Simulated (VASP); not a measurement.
# HgTe (P3_221) in VASP: a series of runs, part 2 of 2

VASP 6.6.1. Earlier steps stand in the parts before.

## Step 3: Single point, PBE+D3(BJ) (biaxial strain in the a-b plane: -2.0 %, then relaxed in part)

INCAR reads:

```
  PREC = Accurate
  ENCUT = 520
  EDIFF = 1E-7
  ISMEAR = 0
  SIGMA = 0.02
  LREAL = F
  LASPH = T
  NELM = 80
  ALGO = Normal
  ISIF = 2
  LWAVE = F
  LCHARG = F
  GGA = PE
  IVDW = 12
  NBANDS = 36
```

KPOINTS reads:

```
Automatic mesh
0
Gamma
  12 12 4
```

POSCAR reads:

```
HgTe
1.0
    4.4333467509      0.0000000000      0.0000000000
   -2.2166733754      3.8393909101      0.0000000000
    0.0000000000      0.0000000000     10.4318827635
Hg Te
3 3
Direct
    0.6516850543      0.6516850543      0.0000000000
    0.3483149457      0.0000000000      0.6666666667
    0.0000000000      0.3483149457      0.3333333333
    0.5504499945      0.5504499945      0.5000000000
    0.4495500055      0.0000000000      0.1666666667
    0.0000000000      0.4495500055      0.8333333333
```

Potentials or basis: VASP PAW PBE potentials, release 64 (Hg, Te).

Command:

```sh
$ cat potpaw_PBE.64/Hg/POTCAR potpaw_PBE.64/Te/POTCAR > POTCAR
$ mpirun -np 1 vasp_std > vasp.out
```

OUTCAR:

```text
PREC = Accurate
   ENCUT = 520
   EDIFF = 1E-7
   ISMEAR = 0
   LREAL = F
   LASPH = T
   NELM = 80
   ISIF = 2
   GGA = PE
   IVDW = 12
 IVDW          = 12

 ion  position               nearest neighbor table
   1  0.652  0.652  0.000-   6 2.76   5 2.76   6 3.10   5 3.10   5 3.53   6 3.53
   2  0.348  0.000  0.667-   6 2.76   4 2.76   6 3.10   4 3.10   6 3.53   4 3.53
   3  0.000  0.348  0.333-   5 2.76   4 2.76   5 3.10   4 3.10   5 3.53   4 3.53
   4  0.550  0.550  0.500-   3 2.76   2 2.76   3 3.10   2 3.10   2 3.53   3 3.53
   5  0.450  0.000  0.167-   3 2.76   1 2.76   3 3.10   1 3.10   3 3.53   1 3.53
   6  0.000  0.450  0.833-   2 2.76   1 2.76   2 3.10   1 3.10   2 3.53   1 3.53

  LATTYP: Found a hexagonal cell.
 ALAT       =     4.4333467509
 C/A-ratio  =     2.3530491409

  Lattice vectors:

 A1 = (   4.4333467509,   0.0000000000,   0.0000000000)
 A2 = (  -2.2166733754,   3.8393909101,   0.0000000000)
 A3 = (   0.0000000000,   0.0000000000,  10.4318827635)

Analysis of symmetry for initial positions (statically):
=====================================================================
 Subroutine PRICEL returns:
 Original cell was already a primitive cell.
[... 186 lines left out ...]
 Fermi energy:         4.3079377160

 k-point     1 :       0.0000    0.0000    0.0000
  band No.  band energies     occupation
      1      -8.0450      2.00000
      2      -7.1652      2.00000
      3      -7.1652      2.00000
      4      -3.2297      2.00000
      5      -3.2297      2.00000
      6      -3.0335      2.00000
[... 925 lines left out ...]
     35       9.3937      0.00000
     36       9.9537      0.00000

 [... further k-points ...]

------------------------ aborting loop because EDIFF is reached ----------------------------------------

 Edisp (eV)   -2.53737

 E8    (eV) :    -1.1645

  FORCE on cell =-STRESS in cart. coord.  units (eV):
  Direction    XX          YY          ZZ          XY          YZ          ZX
  --------------------------------------------------------------------------------------
  -------------------------------------------------------------------------------------
  Total       1.10314     1.10314     0.16604     0.00000     0.00000    -0.00000
  in kB       9.95373     9.95373     1.49819     0.00000     0.00000    -0.00000
  external pressure =        7.14 kB  Pullay stress =        0.00 kB

 VOLUME and BASIS-vectors are now :
 -----------------------------------------------------------------------------
  energy-cutoff  :      520.00
  volume of cell :      177.56
      direct lattice vectors                 reciprocal lattice vectors
     4.433346751  0.000000000  0.000000000     0.225563227  0.130228990  0.000000000
    -2.216673375  3.839390910  0.000000000     0.000000000  0.260457980  0.000000000
     0.000000000  0.000000000 10.431882764     0.000000000  0.000000000  0.095859973

 POSITION                                       TOTAL-FORCE (eV/Angst)
 -----------------------------------------------------------------------------------
      1.44457      2.50207      0.00000        -0.002843     -0.004924      0.000000
      1.54420      0.00000      6.95459         0.005686      0.000000     -0.000000
     -0.77210      1.33732      3.47729        -0.002843      0.004924      0.000000
      1.22017      2.11339      5.21594         0.012325      0.021347      0.000000
      1.99301      0.00000      1.73865        -0.024650     -0.000000      0.000000
     -0.99651      1.72600      8.69324         0.012325     -0.021347      0.000000
 -----------------------------------------------------------------------------------
    total drift:                                0.000002      0.000003     -0.000000

  FREE ENERGIE OF THE ION-ELECTRON SYSTEM (eV)
  ---------------------------------------------------
  free  energy   TOTEN  =       -12.9302722688 eV

  energy  without entropy=      -12.9302722688  energy(sigma->0) =      -12.93027227
```

OSZICAR:

```text
N       E                     dE             d eps       ncg     rms          rms(c)
DAV:   1     0.360216091601E+03    0.36022E+03   -0.24019E+04  4968   0.133E+03
DAV:   2     0.936624024850E+01   -0.35085E+03   -0.33892E+03  5276   0.307E+02
DAV:   3    -0.107852820128E+02   -0.20152E+02   -0.19928E+02  5900   0.718E+01
DAV:   4    -0.110645931652E+02   -0.27931E+00   -0.27892E+00  5956   0.738E+00
DAV:   5    -0.110680090141E+02   -0.34158E-02   -0.34158E-02  5612   0.872E-01    0.129E+01
DAV:   6    -0.104096203032E+02    0.65839E+00   -0.16893E+00  5408   0.112E+01    0.102E+01
DAV:   7    -0.104007710579E+02    0.88492E-02   -0.56589E-01  5388   0.333E+00    0.276E+00
DAV:   8    -0.103928457901E+02    0.79253E-02   -0.72984E-02  5276   0.212E+00    0.110E+00
DAV:   9    -0.103930941638E+02   -0.24837E-03   -0.79820E-03  5468   0.676E-01    0.210E-01
DAV:  10    -0.103928932751E+02    0.20089E-03   -0.10213E-03  5400   0.280E-01    0.612E-02
DAV:  11    -0.103929029508E+02   -0.96757E-05   -0.21698E-04  5564   0.879E-02    0.530E-02
DAV:  12    -0.103929011151E+02    0.18357E-05   -0.54615E-05  5388   0.589E-02    0.150E-02
DAV:  13    -0.103929011630E+02   -0.47867E-07   -0.91813E-06  5304   0.212E-02    0.340E-02
DAV:  14    -0.103929007280E+02    0.43496E-06   -0.19160E-06  5348   0.800E-03    0.963E-03
DAV:  15    -0.103929010812E+02   -0.35313E-06   -0.67189E-07  4780   0.365E-03    0.786E-03
DAV:  16    -0.103929009339E+02    0.14723E-06   -0.26472E-08  2840   0.955E-04    0.414E-03
DAV:  17    -0.103929008300E+02    0.10393E-06   -0.13417E-08  2732   0.512E-04    0.560E-04
DAV:  18    -0.103929007967E+02    0.33295E-07   -0.29514E-09  2624   0.276E-04
   1 F= -.12930272E+02 E0= -.12930272E+02  d E =-.652485E-16
```

Run time: 3.5 min. Hardware: 1 thread of Intel Xeon 6975P-C (Granite Rapids), shared host; peak memory 0.55 GiB.

Results:

* Free energy: -12.9303 eV
* Pressure: 0.7 GPa
* Largest force: 0.025 eV/Å
* Band gap on the k mesh: 0.25 eV (least direct gap 0.58 eV)
* Dispersion energy per atom: -0.423 eV

Forces in eV/Å, atoms in the order of the input:
```
Hg  -0.003 -0.005  0.000
Hg   0.006  0.000  0.000
Hg  -0.003  0.005  0.000
Te   0.012  0.021  0.000
Te  -0.025  0.000  0.000
Te   0.012 -0.021  0.000
```

Levels at points of the mesh, in eV from the valence-band top:
```
           k point  band 23  band 24  band 25  band 26  band 27  band 28  band 29  band 30  band 31  band 32
(0.00, 0.00, 0.00)    -1.09    -1.09    -0.38    -0.14    -0.14     0.43     2.28     2.28     3.51     3.51
(0.50, 0.00, 0.00)    -2.56    -2.23    -1.57    -1.10    -0.92     0.25     1.33     1.58     2.95     4.06
(0.00, 0.00, 0.50)    -1.16    -1.14    -0.17    -0.17     0.00     1.38     1.38     2.29     3.06     4.18
(0.50, 0.00, 0.50)    -2.68    -2.01    -2.00    -1.13    -1.00     0.73     1.13     2.44     2.95     3.69
```

Caveat: the cell differs from its parent crystal (biaxial strain in the a-b plane: -2.0 %, then relaxed in part); spin-orbit coupling is left out, which moves the levels of the heavy elements. A k mesh can miss the band edges.
